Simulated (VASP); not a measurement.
# Ga (C2/c) in VASP: single point with PBEsol

Aim: the single point of Ga with PBEsol.

All numbers are computed with VASP 6.6.1; they aren't measurements. Logs are shortened: lines on timing, memory, paths and dates and some standing lists are left out, and cuts for length are marked.

## Step 1: The cell of the first run

Symmetry: C2/c, No. 15, monoclinic system. The conventional cell has a = 2.745 Å, b = 7.949 Å, c = 3.299 Å, α = 90.00°, β = 93.37°, γ = 90.00°. Ga (site symmetry 2) has 10 Ga at 2.69 to 3.30 Å within 3.5 Å.

## Step 2: Single point, PBEsol

Input file INCAR:

```
SYSTEM = Ga
  PREC = Accurate
  ENCUT = 500
  EDIFF = 1E-6
  ISMEAR = -1
  SIGMA = 0.15
  LREAL = .FALSE.
  LASPH = .TRUE.
  NELM = 120
  ALGO = Normal
  ISIF = 2
  LWAVE = .FALSE.
  LCHARG = .FALSE.
  GGA = PS
  NBANDS = 20
  GGA_COMPAT = .FALSE.
```

Input file KPOINTS:

```
regular mesh
0
G
  16 16 12
  0 0 0
```

Input file POSCAR:

```
Ga
1.0
    1.3725593940     -3.9743359077     -0.0159978864
    1.3725593940      3.9743359077     -0.0159978864
   -0.1552848305      0.0000000000      3.2954499798
Ga
2
Direct
    0.8662519127      0.1337480873      0.2500000000
    0.1337480873      0.8662519127      0.7500000000
```

Potentials or basis: VASP PAW PBE potentials, release 64 (Ga_d).

Command:

```console
$ cat potpaw_PBE.64/Ga_d/POTCAR > POTCAR
$ mpirun -np 1 vasp_std > vasp.out
```

OUTCAR:

```text
SYSTEM = Ga
   PREC = Accurate
   ENCUT = 500
   EDIFF = 1E-6
   ISMEAR = -1
   LREAL = .FALSE.
   LASPH = .TRUE.
   NELM = 120
   ISIF = 2
   GGA = PS

 ion  position               nearest neighbor table
   1  0.866  0.134  0.250-   2 2.69   2 2.69   2 2.78   2 2.78   2 2.88   2 2.88
   2  0.134  0.866  0.750-   1 2.69   1 2.69   1 2.78   1 2.78   1 2.88   1 2.88

  LATTYP: Found a base centered monoclinic cell.
 ALAT       =     2.7453052453
 B/A-ratio  =     2.8953690411
 C/A-ratio  =     1.2017266727
 COS(beta)  =    -0.0587073618

  Lattice vectors:

 A1 = (   1.3725593940,  -3.9743359077,  -0.0159978864)
 A2 = (   1.3725593940,   3.9743359077,  -0.0159978864)
 A3 = (  -0.1552848305,   0.0000000000,   3.2954499798)

Analysis of symmetry for initial positions (statically):
=====================================================================
 Subroutine PRICEL returns:
 Original cell was already a primitive cell.

 Routine SETGRP: Setting up the symmetry group for a
 base centered monoclinic supercell.

 Subroutine GETGRP returns: Found  4 space group operations
 (whereof  2 operations were pure point group operations)
 out of a pool of  4 trial point group operations.

The static configuration has the point symmetry S_2 .
 The point group associated with its full space group is C_2h.

Analysis of symmetry for dynamics (positions and initial velocities):
=====================================================================
 Subroutine PRICEL returns:
 Original cell was already a primitive cell.

 Routine SETGRP: Setting up the symmetry group for a
 base centered monoclinic supercell.

 Subroutine GETGRP returns: Found  4 space group operations
 (whereof  2 operations were pure point group operations)
 out of a pool of  4 trial point group operations.

The dynamic configuration has the point symmetry S_2 .
 The point group associated with its full space group is C_2h.

 Subroutine INISYM returns: Found  4 space group operations
 (whereof  2 operations are pure point group operations),
 and found     1 'primitive' translations

----------------------------------------------------------------------------------------

                                     Primitive cell

  volume of cell :      35.9337

  direct lattice vectors                    reciprocal lattice vectors
     1.372559394 -3.974335908 -0.015997886     0.364483142 -0.125807182  0.017174803
     1.372559394  3.974335908 -0.015997886     0.364483142  0.125807182  0.017174803
    -0.155284830  0.000000000  3.295449980     0.003538794  0.000000000  0.303615448

  length of vectors
     4.204702264  4.204702264  3.299106538     0.385966814  0.385966814  0.303636070

  position of ions in fractional coordinates (direct lattice)
     0.866251913  0.133748087  0.250000000
     0.133748087  0.866251913  0.750000000

  ion indices of the primitive-cell ions
   primitive index   ion index
                 1           1
                 2           2

----------------------------------------------------------------------------------------

 KPOINTS: regular mesh

Automatic generation of k-mesh.
 Grid dimensions read from file:
 generate k-points for:   16   16   12

 Generating k-lattice:

  Cartesian coordinates                     Fractional coordinates (reciprocal lattice)
     0.022780196 -0.007862949  0.001073425     0.062500000  0.000000000  0.000000000
     0.022780196  0.007862949  0.001073425     0.000000000  0.062500000  0.000000000
     0.000294900  0.000000000  0.025301287    -0.000000000 -0.000000000  0.083333333

  Length of vectors
     0.024122926  0.024122926  0.025303006

  Shift w.r.t. Gamma in fractional coordinates (k-lattice)
     0.000000000  0.000000000  0.000000000

 Subroutine IBZKPT returns following result:
 ===========================================

 Found    826 irreducible k-points:

 Following reciprocal coordinates:
            Coordinates               Weight
  0.000000  0.000000  0.000000      1.000000
  0.062500 -0.000000  0.000000      4.000000
  0.125000 -0.000000  0.000000      4.000000
  0.187500 -0.000000  0.000000      4.000000
  0.250000 -0.000000  0.000000      4.000000
  0.312500  0.000000  0.000000      4.000000
[... 16 lines left out ...]
 -0.125000  0.062500 -0.000000      4.000000
 -0.062500  0.062500  0.000000      2.000000
 [... further k-points ...]
   k-points           NKPTS =    826   k-points in BZ     NKDIM =    826   number of bands    NBANDS=     20
   number of dos      NEDOS =    301   number of ions     NIONS =      2
   total plane-waves  NPLWV =  24576
   dimension x,y,z NGX =    32 NGY =   32 NGZ =   24
   dimension x,y,z NGXF=    64 NGYF=   64 NGZF=   48
   ions per type =               2
   NGX,Y,Z   is equivalent  to a cutoff of  12.65, 12.65, 12.09 a.u.
   NGXF,Y,Z  is equivalent  to a cutoff of  25.30, 25.30, 24.19 a.u.
 SYSTEM =  Ga
   PREC   = accura    normal or accurate (medium, high low for compatibility)
   ISTART =      0    job   : 0-new  1-cont  2-samecut
   ICHARG =      2    charge: 1-file 2-atom 10-const
   ISPIN  =      1    spin polarized calculation?
   LNONCOLLINEAR =      F non collinear calculations
   LSORBIT =      F    spin-orbit coupling
   LASPH  =      T    aspherical Exc in radial PAW
   ENCUT  =  500.0 eV  36.75 Ry    6.06 a.u.   7.67  7.67  6.02*2*pi/ulx,y,z
   NELM   =    120;   NELMIN=  2; NELMDL= -5     # of ELM steps
   EDIFF  = 0.1E-05   stopping-criterion for ELM
   LREAL  =      F    real-space projection
[... 7 lines left out ...]
   TEBEG  =    0.0;   TEEND  =   0.0 temperature during run
   PSTRESS=    0.0 pullay stress
   NELECT =      26.0000    total number of electrons
   NUPDOWN=      -1.0000    fix difference up-down
   EMIN   =  10.00;   EMAX   =-10.00  energy-range for DOS
   EFERMI =   0.00;   METHOD = LEGACY
   ISMEAR =    -1;   SIGMA  =   0.15  broadening in eV -4-tet -1-fermi 0-gaus
   EFERMI_NEDOS =   21; number of points for ismear=-14 and -15
   IALGO  =     38    algorithm
   IMIX   =      4    mixing-type and parameters
     AMIX     =   0.40;   BMIX     =  1.00
     AMIX_MAG =   1.60;   BMIX_MAG =  1.00
  volume/ion in A,a.u.               =      17.97       121.25
  Fermi-wavevector in a.u.,A,eV,Ry     =   1.469711  2.777351 29.389277  2.160051
  Thomas-Fermi vector in A             =   2.585056
   LORBIT       =      0    0 simple, 1 ext, 2 COOP (PROOUT), +10 PAW based schemes
   GGA     = PS    functional components
   LHFCALC =     F    Hartree Fock is set to
   AEXX    =    0.0000 exact exchange contribution
   IVDW    =     0    specifies the selected vdW correction
   LEPSILON=     F    determine dielectric tensor
   LRPA    =     F    only Hartree local field effects (RPA)
 non-spin polarized calculation
  energy-cutoff  :      500.00
  volume of cell :       35.93
 maximum number of plane-waves:       930
   NGX = 15   NGY = 15   NGZ = 13

 number of electron      26.0000002 magnetization

 Free energy of the ion-electron system (eV)
  ---------------------------------------------------
  ext. energy  EPLUGINS =         0.00000000
  ---------------------------------------------------
  free energy    TOTEN  =        -6.70965346 eV

  energy without entropy =       -6.65872225  energy(sigma->0) =       -6.68418786

 E-fermi :   5.8263     XC(G=0): -11.3562

 val. band max:        5.8252463933   @ k =   0.2500   0.1250   0.2500
 cond. band min:       5.8268438346   @ k =  -0.0625  -0.2500   0.3333
 fundamental gap:      0.0015974413
 Fermi energy:         5.8263325951

 k-point     1 :       0.0000    0.0000    0.0000
  band No.  band energies     occupation
      1      -9.3412      2.00000
      2      -9.3392      2.00000
      3      -9.2813      2.00000
      4      -9.2803      2.00000
      5      -8.9869      2.00000
      6      -8.9859      2.00000
[... 12 lines left out ...]
     19      16.8523      0.00000
     20      19.1193      0.00000

 k-point     2 :       0.0625   -0.0000    0.0000
  band No.  band energies     occupation
      1      -9.3360      2.00000
      2      -9.3333      2.00000
      3      -9.2785      2.00000
      4      -9.2584      2.00000
      5      -8.9945      2.00000
      6      -8.9919      2.00000
[... 12 lines left out ...]
     19      17.1115      0.00000
     20      19.8163      0.00000

 k-point     3 :       0.1250   -0.0000    0.0000
  band No.  band energies     occupation
      1      -9.3265      2.00000
      2      -9.3141      2.00000
      3      -9.2550      2.00000
      4      -9.2108      2.00000
      5      -9.0166      2.00000
      6      -9.0099      2.00000
[... 12 lines left out ...]
     19      17.2478      0.00000
     20      20.3221      0.00000

 k-point     4 :       0.1875   -0.0000    0.0000
  band No.  band energies     occupation
      1      -9.3129      2.00000
      2      -9.2899      2.00000
      3      -9.2169      2.00000
      4      -9.1489      2.00000
      5      -9.0496      2.00000
      6      -9.0342      2.00000
[... 12 lines left out ...]
     19      17.3807      0.00000
     20      20.9832      0.00000

 k-point     5 :       0.2500   -0.0000    0.0000
  band No.  band energies     occupation
      1      -9.2980      2.00000
      2      -9.2652      2.00000
      3      -9.1789      2.00000
      4      -9.1230      2.00000
      5      -9.0887      2.00000
      6      -9.0178      2.00000
[... 12 lines left out ...]
     19      17.5403      0.00000
     20      20.4226      0.00000
[... 353 lines left out ...]
      6      -9.0485      2.00000
[... 12 lines left out ...]
     19      16.7899      0.00000
     20      21.4926      0.00000

 k-point    22 :      -0.1875    0.0625   -0.0000
  band No.  band energies     occupation
      1      -9.3141      2.00000
      2      -9.3099      2.00000
      3      -9.2694      2.00000
      4      -9.1881      2.00000
      5      -9.0288      2.00000
      6      -9.0240      2.00000
[... 12 lines left out ...]
     19      16.7552      0.00000
     20      21.2710      0.00000

 k-point    23 :      -0.1250    0.0625   -0.0000
  band No.  band energies     occupation
      1      -9.3348      2.00000
      2      -9.3267      2.00000
      3      -9.2910      2.00000
      4      -9.2364      2.00000
      5      -9.0057      2.00000
      6      -9.0000      2.00000
[... 12 lines left out ...]
     19      16.8129      0.00000
     20      19.6515      0.00000

 k-point    24 :      -0.0625    0.0625    0.0000
  band No.  band energies     occupation
      1      -9.3424      2.00000
      2      -9.3345      2.00000
      3      -9.2960      2.00000
      4      -9.2603      2.00000
      5      -8.9935      2.00000
      6      -8.9898      2.00000
[... 12 lines left out ...]
     19      16.8533      0.00000
     20      18.5767      0.00000

 [... further k-points ...]

------------------------ aborting loop because EDIFF is reached ----------------------------------------

  FORCE on cell =-STRESS in cart. coord.  units (eV):
  Direction    XX          YY          ZZ          XY          YZ          ZX
  --------------------------------------------------------------------------------------
  -------------------------------------------------------------------------------------
  Total       -0.0111479     -0.0131711     -0.0199458      0.0000000      0.0000000     -0.0000778
  in kB       -0.4970528     -0.5872613     -0.8893249      0.0000000      0.0000000     -0.0034668
  external PRESSURE =      -0.6578797 kB  Pullay stress =       0.0000000 kB

 VOLUME and BASIS-vectors are now :
 -----------------------------------------------------------------------------
  energy-cutoff  :      500.00
  volume of cell :       35.93
      direct lattice vectors                 reciprocal lattice vectors
     1.372559394 -3.974335908 -0.015997886     0.364483142 -0.125807182  0.017174803
     1.372559394  3.974335908 -0.015997886     0.364483142  0.125807182  0.017174803
    -0.155284830  0.000000000  3.295449980     0.003538794  0.000000000  0.303615448

 POSITION                                       TOTAL-FORCE (eV/Angst)
 -----------------------------------------------------------------------------------
      1.33374     -2.91122      0.80786        -0.000000     -0.000613      0.000000
      1.25610      2.91122      2.45559         0.000000      0.000613     -0.000000
 -----------------------------------------------------------------------------------
    total drift:                                0.000000      0.000000     -0.000000

  FREE ENERGIE OF THE ION-ELECTRON SYSTEM (eV)
  ---------------------------------------------------
  free  energy   TOTEN  =        -6.7096534581 eV

  energy  without entropy=       -6.6587222540  energy(sigma->0) =       -6.68418786
```

Run time: 5.9 min. Hardware: 1 thread of Oxide Virtual Turin-like, shared host; peak memory 0.49 GiB.

Results:

| Quantity | Value |
| --- | --- |
| Free energy | -6.7097 eV |
| Pressure | -0.1 GPa |
| Band gap on the k mesh | zero (bands 13 and 14 overlap by 8.65 eV) |

Levels at points of the mesh, in eV from the Fermi level:
| k point | band 9 | band 10 | band 11 | band 12 | band 13 | band 14 | band 15 | band 16 | band 17 | band 18 |
| --- | --- | --- | --- | --- | --- | --- | --- | --- | --- | --- |
| (0.00, 0.00, 0.00) | -14.75 | -14.61 | -11.52 | -2.15 | -1.50 | 1.60 | 5.44 | 9.68 | 10.46 | 10.74 |
| (0.50, 0.00, 0.00) | -14.68 | -14.63 | -6.15 | -5.27 | -1.46 | 0.11 | 5.70 | 7.05 | 8.25 | 9.52 |
| (0.50, 0.50, 0.00) | -14.71 | -14.67 | -9.45 | -8.66 | 3.90 | 4.82 | 5.99 | 6.24 | 7.59 | 11.11 |
| (0.00, 0.00, 0.50) | -14.68 | -14.68 | -7.97 | -7.97 | 1.68 | 1.68 | 2.61 | 2.61 | 11.71 | 11.71 |
| (0.50, 0.00, 0.50) | -14.63 | -14.63 | -3.04 | -2.96 | -1.75 | -1.43 | 1.61 | 2.52 | 4.17 | 4.94 |
| (0.50, 0.50, 0.50) | -14.76 | -14.76 | -6.12 | -6.12 | -4.53 | -4.53 | 10.83 | 10.83 | 12.20 | 12.20 |

Caveat: the PAW data sets were made with another functional, which shifts forces and pressure a little.
